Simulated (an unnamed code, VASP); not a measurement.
**MgSe: VASP beside the unnamed code**

```
CELL_PARAMETERS angstrom
0.00000 3.08725 3.08725
3.08725 0.00000 3.08725
3.08725 3.08725 0.00000
ATOMIC_POSITIONS crystal
Mg 0.00000 0.00000 0.00000
Se 0.75000 0.75000 0.75000
```

Alike in both runs: task single point; functional PBE; k mesh 8 × 8 × 8; occupations gaussian, width 0.02 eV; no spin polarisation.

|  | VASP | unnamed code |
| --- | --- | --- |
| version | VASP 6.6.1 | unnamed code |
| potentials or method | VASP PAW PBE potentials, release 64 (Mg, Se), cutoff 600 eV | scalar-relativistic, plane waves, PAW |
| valence electrons in the cell | 8 | 26 |

|  | VASP | unnamed code | unnamed code less VASP |
| --- | --- | --- | --- |
| gap on the k mesh at the Fermi level (eV) | 2.17 | 2.18 | +0.009 |
| least direct gap on the mesh (eV) | 2.17 | 2.18 | +0.009 |
| pressure (GPa) | -3.4 | -3.3 | +0.06 |

With one functional, cell and mesh, what is left measures potentials, basis and numerics. VASP's potentials hold 8 valence electrons a cell and the unnamed code's 26, so a difference there can come from the potentials and not from the codes.

Run times:

- unnamed code: 6 s of wall time on 1 thread (processor not recorded), started by `dft run input.yaml --threads 1 --pin off --max-ram 1331MiB --backend cpu --events-out ev --progress --plain --runs-dir out`.

Each run was timed once on a host shared with other jobs, which can slow it. A run may also have computed things that aren't shown. The unnamed code was a development build. These times show the scale of the cost.
